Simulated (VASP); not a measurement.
# Zn (Fm-3m) in VASP: further runs, part 2 of 2

VASP 6.6.1.

## Step 3: Electric field gradients, LDA

Input file INCAR:

```
SYSTEM = Zn
  PREC = Accurate
  ENCUT = 520
  EDIFF = 1E-8
  ISMEAR = -5
  SIGMA = 0.1
  LREAL = .FALSE.
  LASPH = .TRUE.
  NELM = 80
  ALGO = Fast
  ISIF = 2
  LWAVE = .FALSE.
  LCHARG = .FALSE.
  GGA = CA
  LEFG = .TRUE.
  NBANDS = 12
```

Input file KPOINTS:

```
Automatic mesh
0
G
  12 12 12
  0 0 0
```

Input file POSCAR:

```
Zn
1.0
    0.0000000000      1.9647760000      1.9647760000
    1.9647760000      0.0000000000      1.9647760000
    1.9647760000      1.9647760000      0.0000000000
Zn
1
Direct
    0.0000000000      0.0000000000      0.0000000000
```

Potentials or basis: VASP PAW LDA potentials, release 64 (Zn).

On the command line:

```sh
cat potpaw_LDA.64/Zn/POTCAR > POTCAR
mpirun -np 1 vasp_std > vasp.out
```

OUTCAR:

```text
SYSTEM = Zn
   PREC = Accurate
   ENCUT = 520
   EDIFF = 1E-8
   ISMEAR = -5
   LREAL = .FALSE.
   LASPH = .TRUE.
   NELM = 80
   ISIF = 2
   GGA = CA

 ion  position               nearest neighbor table
   1  0.000  0.000  0.000-

  LATTYP: Found a face centered cubic cell.
 ALAT       =     3.9295520000

  Lattice vectors:

 A1 = (   0.0000000000,   1.9647760000,   1.9647760000)
 A2 = (   1.9647760000,   0.0000000000,   1.9647760000)
 A3 = (   1.9647760000,   1.9647760000,   0.0000000000)

Analysis of symmetry for initial positions (statically):
=====================================================================
 Subroutine PRICEL returns:
 Original cell was already a primitive cell.

 Routine SETGRP: Setting up the symmetry group for a
 face centered cubic supercell.

 Subroutine GETGRP returns: Found 48 space group operations
 (whereof 48 operations were pure point group operations)
 out of a pool of 48 trial point group operations.

The static configuration has the point symmetry O_h .

Analysis of symmetry for dynamics (positions and initial velocities):
=====================================================================
 Subroutine PRICEL returns:
 Original cell was already a primitive cell.

 Routine SETGRP: Setting up the symmetry group for a
 face centered cubic supercell.

 Subroutine GETGRP returns: Found 48 space group operations
 (whereof 48 operations were pure point group operations)
 out of a pool of 48 trial point group operations.

The dynamic configuration has the point symmetry O_h .

 Subroutine INISYM returns: Found 48 space group operations
 (whereof 48 operations are pure point group operations),
 and found     1 'primitive' translations

----------------------------------------------------------------------------------------

                                     Primitive cell

  volume of cell :      15.1694

  direct lattice vectors                    reciprocal lattice vectors
     0.000000000  1.964776000  1.964776000    -0.254481936  0.254481936  0.254481936
     1.964776000  0.000000000  1.964776000     0.254481936 -0.254481936  0.254481936
     1.964776000  1.964776000  0.000000000     0.254481936  0.254481936 -0.254481936

  length of vectors
     2.778612866  2.778612866  2.778612866     0.440775643  0.440775643  0.440775643

  position of ions in fractional coordinates (direct lattice)
     0.000000000  0.000000000  0.000000000

  ion indices of the primitive-cell ions
   primitive index   ion index
                 1           1

----------------------------------------------------------------------------------------

 KPOINTS: Automatic mesh

Automatic generation of k-mesh.
 Grid dimensions read from file:
 generate k-points for:   12   12   12

 Generating k-lattice:

  Cartesian coordinates                     Fractional coordinates (reciprocal lattice)
    -0.021206828  0.021206828  0.021206828     0.083333333  0.000000000  0.000000000
     0.021206828 -0.021206828  0.021206828     0.000000000  0.083333333  0.000000000
     0.021206828  0.021206828 -0.021206828     0.000000000  0.000000000  0.083333333
[... 71 lines left out ...]
   NUPDOWN=      -1.0000    fix difference up-down
   EMIN   =  10.00;   EMAX   =-10.00  energy-range for DOS
   EFERMI =   0.00;   METHOD = LEGACY
   ISMEAR =    -5;   SIGMA  =   0.10  broadening in eV -4-tet -1-fermi 0-gaus
   EFERMI_NEDOS =   21; number of points for ismear=-14 and -15
   IALGO  =     68    algorithm
   IMIX   =      4    mixing-type and parameters
     AMIX     =   0.40;   BMIX     =  1.00
     AMIX_MAG =   1.60;   BMIX_MAG =  1.00
  volume/ion in A,a.u.               =      15.17       102.37
  Fermi-wavevector in a.u.,A,eV,Ry     =   1.514069  2.861175 31.190044  2.292404
  Thomas-Fermi vector in A             =   2.623775
   LORBIT       =      0    0 simple, 1 ext, 2 COOP (PROOUT), +10 PAW based schemes
   GGA     = CA    functional components
   LHFCALC =     F    Hartree Fock is set to
   AEXX    =    0.0000 exact exchange contribution
   IVDW    =     0    specifies the selected vdW correction
   LEPSILON=     F    determine dielectric tensor
   LRPA    =     F    only Hartree local field effects (RPA)
 non-spin polarized calculation
 RMM-DIIS sequential band-by-band and
 Fermi weights with tetrahedron method with Bloechl corrections
  energy-cutoff  :      520.00
  volume of cell :       15.17
 maximum number of plane-waves:       424
 NGX is ok and might be reduce to    24
   NGX = 11   NGY = 11   NGZ = 11

 number of electron      12.0000008 magnetization

 Free energy of the ion-electron system (eV)
  ---------------------------------------------------
  ext. energy  EPLUGINS =         0.00000000
  ---------------------------------------------------
  free energy    TOTEN  =        -1.79814238 eV

  energy without entropy =       -1.79814238  energy(sigma->0) =       -1.79814238

 E-fermi :   2.8234     XC(G=0): -11.9135

 val. band max:        2.8614457699   @ k =  -0.3333   0.3333   0.1667
 cond. band min:       2.5338534605   @ k =  -0.4167   0.2500   0.0000
 fundamental gap:     -0.3275923094
 Fermi energy:         2.8233901979

 k-point     1 :       0.0000    0.0000    0.0000
  band No.  band energies     occupation
      1      -7.5092      2.00000
      2      -4.8619      2.00000
      3      -4.8619      2.00000
      4      -4.8619      2.00000
      5      -4.4793      2.00000
      6      -4.4793      2.00000
      7      20.9569      0.00000
      8      20.9569      0.00000
      9      20.9569      0.00000
     10      21.8872      0.00000
     11      23.9109      0.00000
     12      23.9109      0.00000
[... 331 lines left out ...]
 k-point    24 :      -0.4167    0.1667    0.0000
  band No.  band energies     occupation
      1      -5.3588      2.00000
      2      -4.9462      2.00000
      3      -4.7211      2.00000
      4      -4.5063      2.00000
      5      -4.2391      2.00000
      6       0.5546      2.00000
      7       2.4278      1.32958
      8      12.1879      0.00000
      9      15.8284      0.00000
     10      18.3167      0.00000
     11      25.2504      0.00000
     12      26.3992      0.00000

 [... further k-points ...]
[... 5 lines left out ...]
  --------------------------------------------------------------------------------------
  -------------------------------------------------------------------------------------
  Total       -0.8398292     -0.8398292     -0.8398292      0.0000000     -0.0000000     -0.0000000
  in kB      -88.7017945    -88.7017945    -88.7017945      0.0000000     -0.0000000     -0.0000000
  external PRESSURE =     -88.7017945 kB  Pullay stress =       0.0000000 kB

 VOLUME and BASIS-vectors are now :
 -----------------------------------------------------------------------------
  energy-cutoff  :      520.00
  volume of cell :       15.17
      direct lattice vectors                 reciprocal lattice vectors
     0.000000000  1.964776000  1.964776000    -0.254481936  0.254481936  0.254481936
     1.964776000  0.000000000  1.964776000     0.254481936 -0.254481936  0.254481936
     1.964776000  1.964776000  0.000000000     0.254481936  0.254481936 -0.254481936

 POSITION                                       TOTAL-FORCE (eV/Angst)
 -----------------------------------------------------------------------------------
      0.00000      0.00000      0.00000         0.000000      0.000000      0.000000
 -----------------------------------------------------------------------------------
    total drift:                               -0.000000     -0.000000     -0.000000

  FREE ENERGIE OF THE ION-ELECTRON SYSTEM (eV)
  ---------------------------------------------------
  free  energy   TOTEN  =        -1.7981423827 eV

  energy  without entropy=       -1.7981423827  energy(sigma->0) =       -1.79814238

 Electric field gradients (V/A^2)
---------------------------------------------------------------------
 ion       V_xx      V_yy      V_zz      V_xy      V_xz      V_yz
---------------------------------------------------------------------
   1      -0.000    -0.000     0.000     0.002     0.002     0.002
---------------------------------------------------------------------

 Electric field gradients after diagonalization (V/A^2)
 (convention: |V_zz| > |V_xx| > |V_yy|)
----------------------------------------------------------------------
 ion       V_xx      V_yy      V_zz     asymmetry (V_yy - V_xx)/ V_zz
----------------------------------------------------------------------
   1      -0.002    -0.002     0.004       0.000
----------------------------------------------------------------------

           NMR quadrupolar parameters

 Cq : quadrupolar parameter    Cq=e*Q*V_zz/h
 eta: asymmetry parameters     (V_yy - V_xx)/ V_zz
 Q  : nuclear electric quadrupole moment in mb (millibarn)
----------------------------------------------------------------------
 ion       Cq(MHz)       eta       Q (mb)
----------------------------------------------------------------------
   1       0.000       0.000       1.000
----------------------------------------------------------------------
```

stdout:

```text
POSCAR found type information on POSCAR Zn
 POSCAR found :  1 types and       1 ions
 scaLAPACK will be used
 LDA part: xc-table for (Slater(with rela. corr.)+CA(PZ))
 , standard interpolation
 POSCAR, INCAR and KPOINTS ok, starting setup
 FFT: planning ... GRIDC
[... 21 lines left out ...]
|                                                                             |
|     Tetrahedron method does not include variations of the Fermi             |
|     occupations, so forces and stress will be inaccurate. We suggest        |
|     using a different smearing scheme ISMEAR = 1 or 2 for metals in         |
|     relaxations.                                                            |
|                                                                             |
 -----------------------------------------------------------------------------
```

It took 22 s on 1 thread of Intel Xeon 8259CL, shared host; peak memory 0.13 GiB.

What came out:

- Free energy: -1.7981 eV
- Pressure: -8.9 GPa
- Band gap on the k mesh: zero (band 6 reaches 5.09 eV, above the bottom of band 7 at 1.40 eV)

Caveat: without QUAD_EFG the Cq values of the log hold for a quadrupole moment of 1 mb, not for the nuclei; tetrahedron occupations give inexact forces and stress in metals.

## Step 4: Elastic constants, LDA

Input file INCAR:

```
SYSTEM = Zn
ALGO = Fast ; EDIFF = 1E-8
ENCUT = 600 ; GGA = CA
IBRION = 6 ; ISIF = 3
ISMEAR = -1 ; LASPH = .TRUE.
LCHARG = .TRUE. ; LREAL = .FALSE.
LWAVE = .FALSE. ; NBANDS = 12
NELM = 100 ; NFREE = 2
NSW = 1 ; POTIM = 0.015
PREC = Accurate ; SIGMA = 0.05
```

Input file KPOINTS:

```
k-points
0
G
  9 9 9
  0 0 0
```

POSCAR is that of step 3.

On the command line:

```sh
cat potpaw_LDA.64/Zn/POTCAR > POTCAR
mpirun -np 1 vasp_std > vasp.out
```

It used 480 s of CPU time on 1 thread of AMD EPYC 7R13 Processor (Zen 3) (shared host).

It converged, with:

* Elastic constants C11, C12, C44: 137, 13, -26 GPa
* Voigt bulk modulus: 55 GPa

Elastic tensor in Voigt notation (GPa, in the Cartesian axes of the cell as first typed):
```
137  13  13   0   0   0
 13 137  13   0   0   0
 13  13 137   0   0   0
  0   0   0 -26   0   0
  0   0   0   0 -26   0
  0   0   0   0   0 -26
```

Clamped-ion elastic tensor (GPa):
```
137  13  13   0   0   0
 13 137  13   0   0   0
 13  13 137   0   0   0
  0   0   0 -26   0   0
  0   0   0   0 -26   0
  0   0   0   0   0 -26
```

Pressure term: the cell is under a tension of 7.8 GPa (a pressure of −7.8 GPa), the mean of the first three numbers on OUTCAR's first "in kB" line. That line isn't among those quoted here. VASP's IBRION = 6 tables leave the pressure out of the nine constants of the upper-left block (C11, C12, …, C33). This is a convention, and it matters only for a stressed cell: the moduli and the test of stability need the slopes of stress against strain, which include it. So 7.8 GPa was taken from those nine, and the others, such as C44, are unchanged. That makes C11 137 GPa in place of 145, and the Voigt bulk modulus 55 GPa in place of 62.

Caveat: the cell is under stress, which shifts elastic constants; the elastic tensor has a negative eigenvalue, so either the cell is unstable as it stands or the mesh is too thin.
